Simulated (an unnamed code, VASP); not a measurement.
## Ta3Ru: VASP beside the unnamed code

File INCAR:

```
SYSTEM = Ta3Ru
ALGO = Fast ; EDIFF = 1E-6
EDIFFG = -0.005 ; ENCUT = 600
IBRION = 2 ; ISIF = 3
ISMEAR = 0 ; LASPH = .True.
LCHARG = .False. ; LREAL = .False.
LWAVE = .False. ; NELM = 100
NSW = 100 ; PREC = Accurate
SIGMA = 0.1
```

KPOINTS

```
k-points
0
Gamma
  12 12 12
  0 0 0
```

File POSCAR:

```
Ta3Ru
1.0
    0.0000000000      3.1706179706      3.1706179706
    3.1706179706      0.0000000000      3.1706179706
    3.1706179706      3.1706179706      0.0000000000
Ta Ru
3 1
Direct
    0.2500000000      0.2500000000      0.2500000000
    0.7500000000      0.7500000000      0.7500000000
    0.5000000000      0.5000000000      0.5000000000
    0.0000000000      0.0000000000      0.0000000000
```

Input for the unnamed code:

```yaml
crystal:
  lattice:
    - [0.0, 3.1706179706, 3.1706179706]
    - [3.1706179706, 0.0, 3.1706179706]
    - [3.1706179706, 3.1706179706, 0.0]
  atoms:
    - { symbol: Ta, position: [0.25, 0.25, 0.25] }
    - { symbol: Ta, position: [0.75, 0.75, 0.75] }
    - { symbol: Ta, position: [0.5, 0.5, 0.5] }
    - { symbol: Ru, position: [0.0, 0.0, 0.0] }
basis:
  ecutwfc: 420
kpoints:
  mp_grid: { grid: [12, 12, 12] }
hamiltonian:
  xc: lda
scf:
  occupations: { method: gaussian, width: 0.1 }
output:
  forces: true
  stress: true
  eigenvalues: true
relax:
  adjacent_minimum: "off"
  f_tol: 0.005
  max_steps: 80
  cell: { stress_tol: 0.05 }
```

Alike in both runs: task relaxation of cell and atoms; functional LDA; k mesh 12 × 12 × 12; occupations gaussian, width 0.1 eV; no spin polarisation.

|  | VASP | unnamed code |
| --- | --- | --- |
| version | VASP 6.6.1 | unnamed code |
| potentials or method | VASP PAW LDA potentials, release 64 (Ta_pv, Ru_pv) | scalar-relativistic, plane waves, PAW |
| plane-wave cutoff (eV) | 600 | 420 |
| valence electrons in the cell | 47 | 55 |

```csv
,VASP,unnamed code,unnamed code less VASP
"gap on the k mesh at the Fermi level, each at its own relaxed structure (eV)",none,none,-
relaxed volume (Å³/atom),16.02,15.96,-0.065
relaxed length of the cell vector where the two differ most in proportion (Å),4.492,4.486,-0.0060
```

LDA's correlation is that of Perdew and Zunger in VASP and of Perdew and Wang (1992) in the unnamed code. A gap of «none» marks a metal or a gap that the smearing closes. VASP's potentials hold 47 valence electrons a cell and the unnamed code's 55, so a difference there can come from the potentials and not from the codes.

Neither program's run includes spin-orbit coupling.

Run times:

|  | VASP | unnamed code |
| --- | --- | --- |
| wall time | not given | 13 s |
| run on | 1 core | 2 threads |
| processor | Intel Xeon Platinum 8259CL (Skylake/Cascade Lake) | Arm Neoverse V2 |
| launch command | `mpirun -np 1 vasp_std > vasp.out` | `dft run input.yaml --threads 2 --pin off --max-ram 6144MiB --backend cpu --events-out ev --progress --plain --runs-dir out` |

Each time is that of a single run on a host shared with other jobs, which can slow it. The unnamed code's time covers its whole relaxation, of 4 steps. The unnamed code was a development build. These times show the scale of the cost.
